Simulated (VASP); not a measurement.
Input of a VASP 6.6.1 run:

The input INCAR:

```
SYSTEM = SmInO
ALGO     = Normal         ! electronic algorithm
EDIFF    = 1E-7           ! SCF threshold, eV
EDIFFG   = -0.01          ! ionic threshold
ENCUT    = 600            ! plane-wave cutoff, eV
GGA      = PE             ! functional
GGA_COMPAT= .False.      
IBRION   = 2              ! ionic algorithm
ISIF     = 3              ! what is computed and relaxed
ISMEAR   = 0              ! smearing method
LASPH    = .True.         ! aspherical terms in the spheres
LCHARG   = .False.        ! write CHGCAR
LMAXMIX  = 6              ! l up to which the mixer works
LREAL    = .False.        ! projectors in reciprocal space
LWAVE    = .False.        ! write WAVECAR
NELM     = 200            ! most SCF steps
NELMIN   = 4            
NSW      = 100            ! ionic steps
PREC     = Accurate       ! precision mode
SIGMA    = 0.1            ! smearing width, eV
```

KPOINTS

```
k-points
0
Gamma
  14 14 8
  0 0 0
```

File POSCAR:

```
SmInO
1.0
    3.3231544812      0.0000000000      0.0000000000
    0.0000000000      3.3231544812      0.0000000000
    0.0000000000      0.0000000000      6.0831697876
Sm In O
1 1 1
Direct
    0.0000000000      0.0000000000      0.0000000000
    0.5000000000      0.5000000000      0.5000000000
    0.5000000000      0.5000000000      0.0000000000
```

Potentials or basis: VASP PAW PBE potentials, release 64 (Sm_3, In_d, O), 4f in core.

Launch:

```console
$ cat potpaw_PBE.64/Sm_3/POTCAR potpaw_PBE.64/In_d/POTCAR potpaw_PBE.64/O/POTCAR > POTCAR
$ mpirun -np 1 vasp_std > vasp.out
```

What does it give for the space group after relaxing (to 0.1 Å)?

P4/mmm (No. 123).

Estimate the relaxed cell.

a = 3.348 Å, b = 3.348 Å, c = 5.894 Å, α = 90.00°, β = 90.00°, γ = 90.00°.

The path:
```
step  energy change (eV)  largest force (eV/Å)  pressure (GPa)  volume (Å³)
   1              0.0000                0.0000            0.59        67.18
   2             -0.0032                0.0000           -0.97        67.98
   3             -0.0038                0.0000           -0.53        67.75
   4             -0.0066                0.0000           -0.43        67.29
   5             -0.0100                0.0000           -0.08        66.03
   6             -0.0101                0.0000           -0.11        66.13
   7             -0.0100                0.0000            0.17        65.96
   8             -0.0101                0.0000            0.00        66.07
```

Caveat: spin-orbit coupling is left out, which moves the levels of the heavy elements; the 4f electrons are frozen in the core, so they carry no moment and show no levels; the run has no spin polarisation. Spin polarisation is off, so any magnetic state and its effect on volume and gap are missing.

Cost: the PBE cell relaxation behind this (3 atoms in its input) needed 17 min of wall time on one MPI rank of AMD EPYC 7R13 (Zen 3). The host was shared, so the time is rough.
